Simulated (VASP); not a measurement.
# CuI (F-43m) in VASP: single point with LDA

Aim: the single point of CuI with LDA.

All numbers are computed with VASP 6.6.1; they aren't measurements. Logs are shortened: lines on timing, memory, paths and dates and some standing lists are left out, and cuts for length are marked.

## 1. The cell of the first run

The structure is cubic, space group F-43m (No. 216). Conventional cell: a = 6.063 Å, b = 6.063 Å, c = 6.063 Å, α = 90.00°, β = 90.00°, γ = 90.00°. Within 3.5 Å of Cu (site symmetry -43m) lie 4 I at 2.63 Å. I (site symmetry -43m) has 4 Cu at 2.63 Å within 3.5 Å.

## 2. Single point, LDA

The input, INCAR:

```
SYSTEM = CuI
ALGO = Normal ; EDIFF = 1E-6
ENCUT = 600 ; GGA = CA
GGA_COMPAT = .False. ; ISIF = 2
ISMEAR = 0 ; LASPH = .True.
LCHARG = .False. ; LREAL = .False.
LWAVE = .False. ; NBANDS = 16
NELM = 120 ; PREC = Accurate
SIGMA = 0.01
```

The input, KPOINTS:

```
k-points
0
Gamma
  7 7 7
  0 0 0
```

The input, POSCAR:

```
CuI
1.0
    0.0000000000      3.0315000000      3.0315000000
    3.0315000000      0.0000000000      3.0315000000
    3.0315000000      3.0315000000      0.0000000000
Cu I
1 1
Direct
    0.2500000000      0.2500000000      0.2500000000
    0.0000000000      0.0000000000      0.0000000000
```

Potentials or basis: VASP PAW LDA potentials, release 64 (Cu, I).

On the command line:

```
cat potpaw_LDA.64/Cu/POTCAR potpaw_LDA.64/I/POTCAR > POTCAR
mpirun -np 1 vasp_std > vasp.out
```

OUTCAR:

```text
SYSTEM = CuI
   EDIFF = 1E-6
   ENCUT = 600
   GGA = CA
   ISIF = 2
   ISMEAR = 0
   LASPH = .True.
   LREAL = .False.
   NELM = 120
   PREC = Accurate

 ion  position               nearest neighbor table
   1  0.250  0.250  0.250-   2 2.63   2 2.63   2 2.63   2 2.63
   2  0.000  0.000  0.000-   1 2.63   1 2.63   1 2.63   1 2.63

  LATTYP: Found a face centered cubic cell.
 ALAT       =     6.0630000000

  Lattice vectors:

 A1 = (   0.0000000000,   3.0315000000,   3.0315000000)
 A2 = (   3.0315000000,   0.0000000000,   3.0315000000)
 A3 = (   3.0315000000,   3.0315000000,   0.0000000000)

Analysis of symmetry for initial positions (statically):
=====================================================================
 Subroutine PRICEL returns:
 Original cell was already a primitive cell.

 Routine SETGRP: Setting up the symmetry group for a
 face centered cubic supercell.

 Subroutine GETGRP returns: Found 24 space group operations
 (whereof 24 operations were pure point group operations)
 out of a pool of 48 trial point group operations.

The static configuration has the point symmetry T_d .

Analysis of symmetry for dynamics (positions and initial velocities):
=====================================================================
 Subroutine PRICEL returns:
 Original cell was already a primitive cell.

 Routine SETGRP: Setting up the symmetry group for a
 face centered cubic supercell.

 Subroutine GETGRP returns: Found 24 space group operations
 (whereof 24 operations were pure point group operations)
 out of a pool of 48 trial point group operations.

The dynamic configuration has the point symmetry T_d .

 Subroutine INISYM returns: Found 24 space group operations
 (whereof 24 operations are pure point group operations),
 and found     1 'primitive' translations

----------------------------------------------------------------------------------------

                                     Primitive cell

  volume of cell :      55.7189

  direct lattice vectors                    reciprocal lattice vectors
     0.000000000  3.031500000  3.031500000    -0.164934851  0.164934851  0.164934851
     3.031500000  0.000000000  3.031500000     0.164934851 -0.164934851  0.164934851
     3.031500000  3.031500000  0.000000000     0.164934851  0.164934851 -0.164934851

  length of vectors
     4.287188414  4.287188414  4.287188414     0.285675541  0.285675541  0.285675541

  position of ions in fractional coordinates (direct lattice)
[... 67 lines left out ...]
   ICHARG =      2    charge: 1-file 2-atom 10-const
   ISPIN  =      1    spin polarized calculation?
   LNONCOLLINEAR =      F non collinear calculations
   LSORBIT =      F    spin-orbit coupling
   LASPH  =      T    aspherical Exc in radial PAW
   ENCUT  =  600.0 eV  44.10 Ry    6.64 a.u.   8.56  8.56  8.56*2*pi/ulx,y,z
   NELM   =    120;   NELMIN=  2; NELMDL= -5     # of ELM steps
   EDIFF  = 0.1E-05   stopping-criterion for ELM
   LREAL  =      F    real-space projection
[... 7 lines left out ...]
   TEBEG  =    0.0;   TEEND  =   0.0 temperature during run
   PSTRESS=    0.0 pullay stress
   NELECT =      18.0000    total number of electrons
   NUPDOWN=      -1.0000    fix difference up-down
   EMIN   =  10.00;   EMAX   =-10.00  energy-range for DOS
   EFERMI =   0.00;   METHOD = LEGACY
   ISMEAR =     0;   SIGMA  =   0.01  broadening in eV -4-tet -1-fermi 0-gaus
   EFERMI_NEDOS =   21; number of points for ismear=-14 and -15
   IALGO  =     38    algorithm
   IMIX   =      4    mixing-type and parameters
     AMIX     =   0.40;   BMIX     =  1.00
     AMIX_MAG =   1.60;   BMIX_MAG =  1.00
  volume/ion in A,a.u.               =      27.86       188.00
  Fermi-wavevector in a.u.,A,eV,Ry     =   1.123306  2.122741 17.168055  1.261816
  Thomas-Fermi vector in A             =   2.259971
   LORBIT       =      0    0 simple, 1 ext, 2 COOP (PROOUT), +10 PAW based schemes
   GGA     = CA    functional components
   LHFCALC =     F    Hartree Fock is set to
   AEXX    =    0.0000 exact exchange contribution
   IVDW    =     0    specifies the selected vdW correction
   LEPSILON=     F    determine dielectric tensor
   LRPA    =     F    only Hartree local field effects (RPA)
 non-spin polarized calculation
 Gauss-broadening in eV      SIGMA  =   0.01
  energy-cutoff  :      600.00
  volume of cell :       55.72
 maximum number of plane-waves:      1875
 NGX is ok and might be reduce to    36

 number of electron      18.0000006 magnetization

 Free energy of the ion-electron system (eV)
  ---------------------------------------------------
  ext. energy  EPLUGINS =         0.00000000
  ---------------------------------------------------
  free energy    TOTEN  =        -6.91783189 eV

  energy without entropy =       -6.91783189  energy(sigma->0) =       -6.91783189

 E-fermi :   4.2360     XC(G=0):  -9.3090

 val. band max:        4.1655399907   @ k =   0.0000   0.0000   0.0000
 cond. band min:       5.1622297921   @ k =   0.0000   0.0000   0.0000
 fundamental gap:      0.9966898014
 Fermi energy:         4.2359746391

 k-point     1 :       0.0000    0.0000    0.0000
  band No.  band energies     occupation
      1      -9.8168      2.00000
      2       0.5394      2.00000
      3       0.5394      2.00000
      4       0.5394      2.00000
      5       2.2470      2.00000
      6       2.2470      2.00000
[... 357 lines left out ...]
      3      -0.3185      2.00000
      4       0.4384      2.00000
      5       2.1411      2.00000
      6       2.2451      2.00000
[... 8 lines left out ...]
     15      14.7904      0.00000
     16      16.8699      0.00000

------------------------ aborting loop because EDIFF is reached ----------------------------------------

  FORCE on cell =-STRESS in cart. coord.  units (eV):
  Direction    XX          YY          ZZ          XY          YZ          ZX
  --------------------------------------------------------------------------------------
  -------------------------------------------------------------------------------------
  Total       -1.4985275     -1.4985275     -1.4985275      0.0000000      0.0000000      0.0000000
  in kB      -43.0896134    -43.0896134    -43.0896134      0.0000000      0.0000000      0.0000000
  external PRESSURE =     -43.0896134 kB  Pullay stress =       0.0000000 kB

 VOLUME and BASIS-vectors are now :
 -----------------------------------------------------------------------------
  energy-cutoff  :      600.00
  volume of cell :       55.72
      direct lattice vectors                 reciprocal lattice vectors
     0.000000000  3.031500000  3.031500000    -0.164934851  0.164934851  0.164934851
     3.031500000  0.000000000  3.031500000     0.164934851 -0.164934851  0.164934851
     3.031500000  3.031500000  0.000000000     0.164934851  0.164934851 -0.164934851

 POSITION                                       TOTAL-FORCE (eV/Angst)
 -----------------------------------------------------------------------------------
      1.51575      1.51575      1.51575         0.000000     -0.000000     -0.000000
      0.00000      0.00000      0.00000        -0.000000      0.000000      0.000000
 -----------------------------------------------------------------------------------
    total drift:                                0.000000      0.000000      0.000000

  FREE ENERGIE OF THE ION-ELECTRON SYSTEM (eV)
  ---------------------------------------------------
  free  energy   TOTEN  =        -6.9178318939 eV

  energy  without entropy=       -6.9178318939  energy(sigma->0) =       -6.91783189
```

OSZICAR:

```text
N       E                     dE             d eps       ncg     rms          rms(c)
DAV:   1     0.984438959404E+02    0.98444E+02   -0.82857E+03   640   0.136E+03
DAV:   2    -0.470405616422E+00   -0.98914E+02   -0.90115E+02   688   0.244E+02
DAV:   3    -0.697105044356E+01   -0.65006E+01   -0.64049E+01   840   0.644E+01
DAV:   4    -0.716850375437E+01   -0.19745E+00   -0.19736E+00   776   0.104E+01
DAV:   5    -0.717944458646E+01   -0.10941E-01   -0.10941E-01  1008   0.272E+00    0.554E+00
DAV:   6    -0.709129094200E+01    0.88154E-01   -0.30769E+00   640   0.488E+01    0.350E+00
DAV:   7    -0.692295407232E+01    0.16834E+00   -0.73133E-01   680   0.298E+01    0.170E+00
DAV:   8    -0.692083924370E+01    0.21148E-02   -0.42267E-02   984   0.311E+00    0.477E-01
DAV:   9    -0.691801789839E+01    0.28213E-02   -0.69063E-03   792   0.250E+00    0.261E-01
DAV:  10    -0.691796357790E+01    0.54320E-04   -0.52797E-04  1040   0.207E-01    0.146E-01
DAV:  11    -0.691783451982E+01    0.12906E-03   -0.78815E-04   792   0.916E-01    0.303E-02
DAV:  12    -0.691783456722E+01   -0.47393E-07   -0.88582E-05   968   0.142E-01    0.376E-02
DAV:  13    -0.691783303216E+01    0.15351E-05   -0.22689E-06   816   0.199E-02    0.202E-02
DAV:  14    -0.691783189907E+01    0.11331E-05   -0.29799E-06   856   0.409E-02    0.374E-03
DAV:  15    -0.691783189386E+01    0.52132E-08   -0.54968E-07   440   0.100E-02
   1 F= -.69178319E+01 E0= -.69178319E+01  d E =-.140508E-25
```

stdout:

```text
POSCAR found type information on POSCAR CuI
 POSCAR found :  2 types and       2 ions
 scaLAPACK will be used
 LDA part: xc-table for (Slater(with rela. corr.)+CA(PZ))
 , standard interpolation
 POSCAR, INCAR and KPOINTS ok, starting setup
 FFT: planning ... GRIDC
 FFT: planning ... GRID_SOFT
 FFT: planning ... GRID
 WAVECAR not read
 entering main loop
```

Wall time 51 s (1 thread of Intel Xeon 8259CL, shared host); peak memory 0.15 GiB.

Results:

```yaml
Free_energy: -6.9178 eV
Pressure: -4.3 GPa
Band_gap_on_the_k_mesh: 1.00 eV
```

Levels at points of the mesh, in eV from the valence-band top:
```csv
k point,band 7,band 8,band 9,band 10,band 11,band 12
"(0.00, 0.00, 0.00)",0.00,0.00,0.00,1.00,4.87,4.87
```

Caveat: the cell stands under tension; spin-orbit coupling is left out, which moves the levels of the heavy elements.
